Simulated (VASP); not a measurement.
# GaN (P6_3mc) in VASP: a series of runs

Runs on GaN. Level: PBE. Tasks: single point.

Everything below comes from runs of VASP 6.6.1. Logs are shortened: lines on timing, memory, paths and dates and some standing lists are left out, and cuts for length are marked.

**1. The cell of the first run**

The structure is hexagonal, space group P6_3mc (No. 186). The conventional cell has a = 3.180 Å, b = 3.180 Å, c = 5.166 Å, α = 90.00°, β = 90.00°, γ = 120.00°. Ga (site symmetry 3m) has 4 N at 1.94 to 1.95 Å within 2.6 Å. N (site symmetry 3m) has 4 Ga at 1.94 to 1.95 Å within 2.6 Å.

**2. Single point, PBE**

INCAR reads:

```
SYSTEM = GaN
  PREC = Accurate
  ENCUT = 600
  EDIFF = 1E-6
  ISMEAR = 0
  SIGMA = 0.01
  LREAL = .False.
  LASPH = .True.
  NELM = 120
  ALGO = Normal
  ISIF = 2
  LWAVE = .False.
  LCHARG = .False.
  GGA = PE
  NBANDS = 26
  GGA_COMPAT = .False.
```

KPOINTS reads:

```
Automatic mesh
0
Gamma
  6 6 4
  0 0 0
```

POSCAR reads:

```
GaN
1.0
    3.1800000000      0.0000000000      0.0000000000
   -1.5900000000      2.7539610000      0.0000000000
    0.0000000000      0.0000000000      5.1660000000
Ga N
2 2
Direct
    0.3333333333      0.6666666667      0.0000000000
    0.6666666667      0.3333333333      0.5000000000
    0.3333333333      0.6666666667      0.3750000000
    0.6666666667      0.3333333333      0.8750000000
```

Potentials or basis: VASP PAW PBE potentials, release 64 (Ga_d, N).

Command:

```bash
$ cat potpaw_PBE.64/Ga_d/POTCAR potpaw_PBE.64/N/POTCAR > POTCAR
$ mpirun -np 1 vasp_std > vasp.out
```

OUTCAR:

```text
SYSTEM = GaN
   PREC = Accurate
   ENCUT = 600
   EDIFF = 1E-6
   ISMEAR = 0
   LREAL = .False.
   LASPH = .True.
   NELM = 120
   ISIF = 2
   GGA = PE

 ion  position               nearest neighbor table
   1  0.333  0.667  0.000-   3 1.94   4 1.95   4 1.95   4 1.95
   2  0.667  0.333  0.500-   4 1.94   3 1.95   3 1.95   3 1.95
   3  0.333  0.667  0.375-   1 1.94   2 1.95   2 1.95   2 1.95
   4  0.667  0.333  0.875-   2 1.94   1 1.95   1 1.95   1 1.95

  LATTYP: Found a hexagonal cell.
 ALAT       =     3.1800000000
 C/A-ratio  =     1.6245283019

  Lattice vectors:

 A1 = (   3.1800000000,   0.0000000000,   0.0000000000)
 A2 = (  -1.5900000000,   2.7539610000,   0.0000000000)
 A3 = (   0.0000000000,   0.0000000000,   5.1660000000)

Analysis of symmetry for initial positions (statically):
=====================================================================
 Subroutine PRICEL returns:
 Original cell was already a primitive cell.

 Routine SETGRP: Setting up the symmetry group for a
 hexagonal supercell.

 Subroutine GETGRP returns: Found 12 space group operations
 (whereof  6 operations were pure point group operations)
 out of a pool of 24 trial point group operations.

The static configuration has the point symmetry C_3v.
 The point group associated with its full space group is C_6v.

Analysis of symmetry for dynamics (positions and initial velocities):
=====================================================================
 Subroutine PRICEL returns:
 Original cell was already a primitive cell.

 Routine SETGRP: Setting up the symmetry group for a
 hexagonal supercell.

 Subroutine GETGRP returns: Found 12 space group operations
 (whereof  6 operations were pure point group operations)
 out of a pool of 24 trial point group operations.

The dynamic configuration has the point symmetry C_3v.
 The point group associated with its full space group is C_6v.

 Subroutine INISYM returns: Found 12 space group operations
 (whereof  6 operations are pure point group operations),
 and found     1 'primitive' translations

----------------------------------------------------------------------------------------

                                     Primitive cell

  volume of cell :      45.2417

  direct lattice vectors                    reciprocal lattice vectors
     3.180000000  0.000000000  0.000000000     0.314465409  0.181556674  0.000000000
    -1.590000000  2.753961000  0.000000000     0.000000000  0.363113348  0.000000000
     0.000000000  0.000000000  5.166000000     0.000000000  0.000000000  0.193573364
[... 85 lines left out ...]
   LREAL  =      F    real-space projection
   EDIFFG = 0.1E-04   stopping-criterion for IOM
   NSW    =      0    number of steps for IOM
   IBRION =     -1    ionic relax: 0-MD 1-quasi-New 2-CG
   NFREE  =      0    steps in history (QN), initial steepest desc. (CG)
   ISIF   =      2    stress and relaxation
   ISYM   =      2    0-nonsym 1-usesym 2-fastsym
   POTIM  = 0.5000    time-step for ionic-motion
   TEBEG  =    0.0;   TEEND  =   0.0 temperature during run
   PSTRESS=    0.0 pullay stress
   NELECT =      36.0000    total number of electrons
   NUPDOWN=      -1.0000    fix difference up-down
   EMIN   =  10.00;   EMAX   =-10.00  energy-range for DOS
   EFERMI =   0.00;   METHOD = LEGACY
   ISMEAR =     0;   SIGMA  =   0.01  broadening in eV -4-tet -1-fermi 0-gaus
   EFERMI_NEDOS =   21; number of points for ismear=-14 and -15
   IALGO  =     38    algorithm
   IMIX   =      4    mixing-type and parameters
     AMIX     =   0.40;   BMIX     =  1.00
     AMIX_MAG =   1.60;   BMIX_MAG =  1.00
  volume/ion in A,a.u.               =      11.31        76.33
  Fermi-wavevector in a.u.,A,eV,Ry     =   1.517036  2.866782 31.312425  2.301398
  Thomas-Fermi vector in A             =   2.626345
   LORBIT       =      0    0 simple, 1 ext, 2 COOP (PROOUT), +10 PAW based schemes
   GGA     = PE    functional components
   LHFCALC =     F    Hartree Fock is set to
   AEXX    =    0.0000 exact exchange contribution
   IVDW    =     0    specifies the selected vdW correction
   LEPSILON=     F    determine dielectric tensor
   LRPA    =     F    only Hartree local field effects (RPA)
 non-spin polarized calculation
 Gauss-broadening in eV      SIGMA  =   0.01
  energy-cutoff  :      600.00
  volume of cell :       45.24
 maximum number of plane-waves:      1530
 NGX is ok and might be reduce to    28

 number of electron      35.9999995 magnetization

 Free energy of the ion-electron system (eV)
  ---------------------------------------------------
  ext. energy  EPLUGINS =         0.00000000
  ---------------------------------------------------
  free energy    TOTEN  =       -24.28361281 eV

  energy without entropy =      -24.28361281  energy(sigma->0) =      -24.28361281

 E-fermi :   5.4780     XC(G=0): -11.7216

 val. band max:        5.4343347357   @ k =   0.0000   0.0000   0.0000
 cond. band min:       7.4063770671   @ k =   0.0000   0.0000   0.0000
 fundamental gap:      1.9720423314
 Fermi energy:         5.4779867631

 k-point     1 :       0.0000    0.0000    0.0000
  band No.  band energies     occupation
      1     -10.6370      2.00000
      2      -9.6773      2.00000
      3      -8.0242      2.00000
      4      -8.0026      2.00000
      5      -8.0026      2.00000
      6      -7.9380      2.00000
[... 598 lines left out ...]
     25      19.4876      0.00000
     26      19.4939      0.00000

------------------------ aborting loop because EDIFF is reached ----------------------------------------

  FORCE on cell =-STRESS in cart. coord.  units (eV):
  Direction    XX          YY          ZZ          XY          YZ          ZX
  --------------------------------------------------------------------------------------
  -------------------------------------------------------------------------------------
  Total        1.8278416      1.8278419      2.4222386      0.0000000      0.0000000     -0.0000000
  in kB       64.7306287     64.7306388     85.7804262      0.0000000      0.0000000     -0.0000000
  external PRESSURE =      71.7472312 kB  Pullay stress =       0.0000000 kB

 VOLUME and BASIS-vectors are now :
 -----------------------------------------------------------------------------
  energy-cutoff  :      600.00
  volume of cell :       45.24
      direct lattice vectors                 reciprocal lattice vectors
     3.180000000  0.000000000  0.000000000     0.314465409  0.181556674  0.000000000
    -1.590000000  2.753961000  0.000000000     0.000000000  0.363113348  0.000000000
     0.000000000  0.000000000  5.166000000     0.000000000  0.000000000  0.193573364

 POSITION                                       TOTAL-FORCE (eV/Angst)
 -----------------------------------------------------------------------------------
     -0.00000      1.83597      0.00000         0.000000      0.000000     -0.134731
      1.59000      0.91799      2.58300        -0.000000     -0.000000     -0.134731
     -0.00000      1.83597      1.93725        -0.000000      0.000000      0.134731
      1.59000      0.91799      4.52025         0.000000     -0.000000      0.134731
 -----------------------------------------------------------------------------------
    total drift:                               -0.000000     -0.000000     -0.000184

  FREE ENERGIE OF THE ION-ELECTRON SYSTEM (eV)
  ---------------------------------------------------
  free  energy   TOTEN  =       -24.2836128103 eV

  energy  without entropy=      -24.2836128103  energy(sigma->0) =      -24.28361281
```

Run time: 62 s. Hardware: 1 thread of Intel Xeon 8481C, shared host; peak memory 0.18 GiB.

Results:

```yaml
Free_energy: -24.2836 eV
Pressure: 7.2 GPa
Largest_force: 0.135 eV/Å
Band_gap_on_the_k_mesh: 1.97 eV
```

Forces in eV/Å, atoms in the order of the input:
```
Ga   0.000  0.000 -0.135
Ga   0.000  0.000 -0.135
N    0.000  0.000  0.135
N    0.000  0.000  0.135
```

Stress tensor (GPa, compression positive):
```
6.47 0.00 0.00
0.00 6.47 0.00
0.00 0.00 8.58
```

Caveat: the cell stands under pressure.

**3. Single point, PBE**

This run uses another cell than the first one, of 11.91 Å³/atom.

INCAR reads:

```
SYSTEM = GaN
PREC = Accurate ; ENCUT = 600
EDIFF = 1E-6 ; ISMEAR = 0
SIGMA = 0.01 ; LREAL = .FALSE.
LASPH = .TRUE. ; NELM = 120
ALGO = Normal ; ISIF = 2
LWAVE = .FALSE. ; LCHARG = .FALSE.
GGA = PE ; NBANDS = 26
GGA_COMPAT = .FALSE.
```

KPOINTS reads:

```
regular mesh
0
G
  6 6 4
  0 0 0
```

POSCAR reads:

```
GaN
1.0
    3.2355570561      0.0000000000      0.0000000000
   -1.6177785281      2.8020748257      0.0000000000
    0.0000000000      0.0000000000      5.2562540101
Ga N
2 2
Direct
    0.3333333333      0.6666666667      0.0000000000
    0.6666666667      0.3333333333      0.5000000000
    0.3333333333      0.6666666667      0.3750000000
    0.6666666667      0.3333333333      0.8750000000
```

Potentials or basis: VASP PAW PBE potentials, release 64 (Ga_d, N).

Command:

```bash
$ cat potpaw_PBE.64/Ga_d/POTCAR potpaw_PBE.64/N/POTCAR > POTCAR
$ mpirun -np 1 vasp_std > vasp.out
```

OUTCAR:

```text
SYSTEM = GaN
   PREC = Accurate
   ENCUT = 600
   EDIFF = 1E-6
   ISMEAR = 0
   LREAL = .FALSE.
   LASPH = .TRUE.
   NELM = 120
   ISIF = 2
   GGA = PE

 ion  position               nearest neighbor table
   1  0.333  0.667  0.000-   3 1.97   4 1.98   4 1.98   4 1.98
   2  0.667  0.333  0.500-   4 1.97   3 1.98   3 1.98   3 1.98
   3  0.333  0.667  0.375-   1 1.97   2 1.98   2 1.98   2 1.98
   4  0.667  0.333  0.875-   2 1.97   1 1.98   1 1.98   1 1.98

  LATTYP: Found a hexagonal cell.
 ALAT       =     3.2355570561
 C/A-ratio  =     1.6245283019
[... 803 lines left out ...]
  Direction    XX          YY          ZZ          XY          YZ          ZX
  --------------------------------------------------------------------------------------
  -------------------------------------------------------------------------------------
  Total       -0.8232051     -0.8232052     -0.3239523      0.0000000     -0.0000000      0.0000000
  in kB      -27.6766473    -27.6766516    -10.8914707      0.0000000     -0.0000000      0.0000000
  external PRESSURE =     -22.0815899 kB  Pullay stress =       0.0000000 kB

 VOLUME and BASIS-vectors are now :
 -----------------------------------------------------------------------------
  energy-cutoff  :      600.00
  volume of cell :       47.65
      direct lattice vectors                 reciprocal lattice vectors
     3.235557056  0.000000000  0.000000000     0.309065791  0.178439203  0.000000000
    -1.617778528  2.802074826  0.000000000     0.000000000  0.356878407  0.000000000
     0.000000000  0.000000000  5.256254010     0.000000000  0.000000000  0.190249558

 POSITION                                       TOTAL-FORCE (eV/Angst)
 -----------------------------------------------------------------------------------
     -0.00000      1.86805      0.00000         0.000000     -0.000000     -0.120970
      1.61778      0.93402      2.62813        -0.000000      0.000000     -0.120970
     -0.00000      1.86805      1.97110        -0.000000     -0.000000      0.120970
      1.61778      0.93402      4.59922         0.000000      0.000000      0.120970
 -----------------------------------------------------------------------------------
    total drift:                                0.000000      0.000001      0.000013

  FREE ENERGIE OF THE ION-ELECTRON SYSTEM (eV)
  ---------------------------------------------------
  free  energy   TOTEN  =       -24.3208644822 eV

  energy  without entropy=      -24.3208644822  energy(sigma->0) =      -24.32086448
```

It took 53 s on 1 thread of Intel Xeon 8481C, shared host; peak memory 0.18 GiB.

Results:

```
Free energy            : -24.3209 eV
Pressure               : -2.2 GPa
Largest force          : 0.121 eV/Å
Band gap on the k mesh : 1.62 eV
```

Forces in eV/Å, atoms in the order of the input:
```
Ga   0.000  0.000 -0.121
Ga   0.000  0.000 -0.121
N    0.000  0.000  0.121
N    0.000  0.000  0.121
```

Levels at points of the mesh, in eV from the valence-band top:
```tsv
k point	band 16	band 17	band 18	band 19	band 20	band 21
(0.00, 0.00, 0.00)	-0.06	0.00	0.00	1.62	3.96	8.96
(0.50, 0.00, 0.00)	-2.60	-2.12	-0.93	4.92	5.28	5.95
(0.00, 0.00, 0.50)	-0.51	-0.51	-0.51	3.96	3.96	8.26
(0.50, 0.00, 0.50)	-1.84	-1.82	-1.82	4.25	4.25	7.51
```
